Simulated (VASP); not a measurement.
**MgO: single point with PBE**

Slab: MgO, a slab with vacuum.

```
Mg O
1.0
     2.97800    0.00000    0.00000
     0.00000    2.97800    0.00000
     0.00000    0.00000   18.00000
Mg O
3 3
Direct
  0.00000 0.00000 0.38300
  0.50000 0.50000 0.50000
  0.00000 0.00000 0.61700
  0.50000 0.50000 0.38300
  0.00000 0.00000 0.50000
  0.50000 0.50000 0.61700
```

| Property | Result |
| --- | --- |
| Program | VASP 6.6.1 |
| Task | single point |
| Functional | PBE |
| Potentials or basis | VASP PAW PBE potentials, release 64 (Mg, O) |
| Cutoff | 520 eV |
| k mesh | 4 × 4 × 1 |
| Occupations | gaussian, width 0.01 eV |
| Spin | no spin polarisation |
| Dipole correction | no |
| Further INCAR settings | ALGO = Normal; EDIFF = 1e-06; NBANDS = 21; NELMDL = -8 |

The largest force is 0.576 eV/Å and the band gap on the k mesh is 3.22 eV, direct.

Forces in eV/Å, atoms in the order of the input:
```
Mg   0.000  0.000  0.338
Mg   0.000  0.000  0.000
Mg   0.000  0.000 -0.338
O    0.000  0.000 -0.576
O    0.000  0.000  0.000
O    0.000  0.000  0.576
```

Levels at points of the mesh, in eV from the valence-band top:
```
           k point  band 8  band 9  band 10  band 11  band 12  band 13  band 14  band 15  band 16  band 17
(0.00, 0.00, 0.00)   -0.75   -0.44    -0.44     0.00     0.00     3.22     3.71     4.95     6.01     6.47
(0.50, 0.00, 0.00)   -1.07   -0.56    -0.53    -0.36    -0.36     6.45     6.58     7.53     7.78     8.88
(0.50, 0.50, 0.00)   -1.63   -1.63    -1.47    -0.81    -0.57     8.22     8.51     9.73     9.73    10.61
```

It took 50 s on 1 thread of Intel Xeon 6975P-C (shared host), peak memory 0.26 GiB.

Caveat: the k points lie up to 0.53 Å⁻¹ apart.
